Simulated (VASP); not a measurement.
Write the native input for VASP 6.6.1 that does the following.

- Task: electric field gradients
- Functional: LDA
- Potentials or basis: VASP PAW LDA potentials, release 64 (B, W_sv)
- Cutoff: 420 eV
- k mesh: 14 × 14 × 12
- Occupations: fermi-dirac, width 0.05 eV
- Spin: no spin polarisation
- Dipole correction: no
- Further INCAR settings: ALGO = Normal; EDIFF = 1e-08; NBANDS = 17

The structure of B2W lies in POSCAR:

```
B2W
1.0
    3.0502014347      0.0000000000      0.0000000000
   -1.5251007174      2.6415519291      0.0000000000
    0.0000000000      0.0000000000      3.0500000000
B W
2 1
Direct
    0.3333333333      0.6666666667      0.5000000000
    0.6666666667      0.3333333333      0.5000000000
    0.0000000000      0.0000000000      0.0000000000
```

This cell differs from its parent crystal: equal xx and yy strain of +1 %.

These files were run (other wordings do the same):

INCAR

```
SYSTEM = B2W
PREC     = Accurate       ! precision mode
ENCUT    = 420            ! plane-wave cutoff, eV
EDIFF    = 1E-8           ! SCF threshold, eV
ISMEAR   = -1             ! smearing method
SIGMA    = 0.05           ! smearing width, eV
LREAL    = .FALSE.        ! projectors in reciprocal space
LASPH    = .TRUE.         ! aspherical terms in the spheres
NELM     = 120            ! most SCF steps
ALGO     = Normal         ! electronic algorithm
ISIF     = 2              ! what is computed and relaxed
LWAVE    = .FALSE.        ! write WAVECAR
LCHARG   = .FALSE.        ! write CHGCAR
GGA      = CA             ! functional
LEFG     = .TRUE.       
NBANDS   = 17             ! bands
GGA_COMPAT= .FALSE.
```

KPOINTS

```
regular mesh
0
G
  14 14 12
  0 0 0
```

Potentials or basis: VASP PAW LDA potentials, release 64 (B, W_sv).

The run is started by

```bash
$ cat potpaw_LDA.64/B/POTCAR potpaw_LDA.64/W_sv/POTCAR > POTCAR
$ mpirun -np 1 vasp_std > vasp.out
```

Results of the run:

The pressure is 15.7 GPa, the band gap on the k mesh is zero (bands 10 and 11 overlap by 4.72 eV) and the largest electric field gradient by atom is B +1.8; W +8.1 V/Å².

Caveat: the cell differs from its parent crystal (equal xx and yy strain of +1 %); the stress differs along the axes, from 9 to 29 GPa; without QUAD_EFG the Cq values of the log hold for a quadrupole moment of 1 mb, not for the nuclei; spin-orbit coupling is left out, which moves the levels of the heavy elements.

Wall time 72 s on 1 thread of Intel(R) Xeon(R) Processor (Emerald Rapids), with other jobs on the host, peak memory 0.16 GiB.
